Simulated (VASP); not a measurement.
A run of VASP 6.6.1 is set up as follows.

Contents of POSCAR:

```
In
1.0
   -1.9062914181      1.9062914181      1.9062914181
    1.9062914181     -1.9062914181      1.9062914181
    1.9062914181      1.9062914181     -1.9062914181
In
1
Direct
    0.0000000000      0.0000000000      0.0000000000
```

INCAR.step1

```
  ALGO = Normal
  EDIFF = 1E-5
  ENCUT = 520
  GGA = PE
  ISIF = 2
  ISMEAR = 0
  LASPH = True
  LCHARG = False
  LREAL = False
  LWAVE = True
  NBANDS = 12
  NELM = 80
  PREC = Accurate
  SIGMA = 0.05
```

INCAR.step2

```
  ALGO = Normal
  EDIFF = 1E-7
  ENCUT = 520
  GGA = PE
  HFSCREEN = 0.2079
  ISIF = 2
  ISMEAR = 0
  ISTART = 1
  LASPH = True
  LCHARG = False
  LHFCALC = True
  LREAL = False
  LWAVE = False
  NBANDS = 12
  NELM = 80
  PREC = Accurate
  PRECFOCK = Normal
  SIGMA = 0.05
```

File KPOINTS:

```
k-points
0
Gamma
  8 8 8
```

Potentials or basis: VASP PAW PBE potentials, release 64 (In_d).

Launch:

```bash
$ cat potpaw_PBE.64/In_d/POTCAR > POTCAR
$ cp INCAR.step1 INCAR
$ mpirun -np 1 vasp_std > vasp.out
$ cp INCAR.step2 INCAR
$ mpirun -np 1 vasp_std > vasp.out
```

Problem. Predict the band gap on the k mesh.

Solution. Zero (an odd number of electrons rules out a gap without spin polarisation).

Problem. Predict the pressure.

Solution. -0.8 GPa.

Caveat: the PAW data sets were made with another functional, which shifts forces and pressure a little; spin-orbit coupling is left out, which moves the levels of the heavy elements.

Run time: the HSE06 single point behind this took 2 h on one MPI rank of virtual AMD Turin. The host was shared with other jobs, which can slow a run.
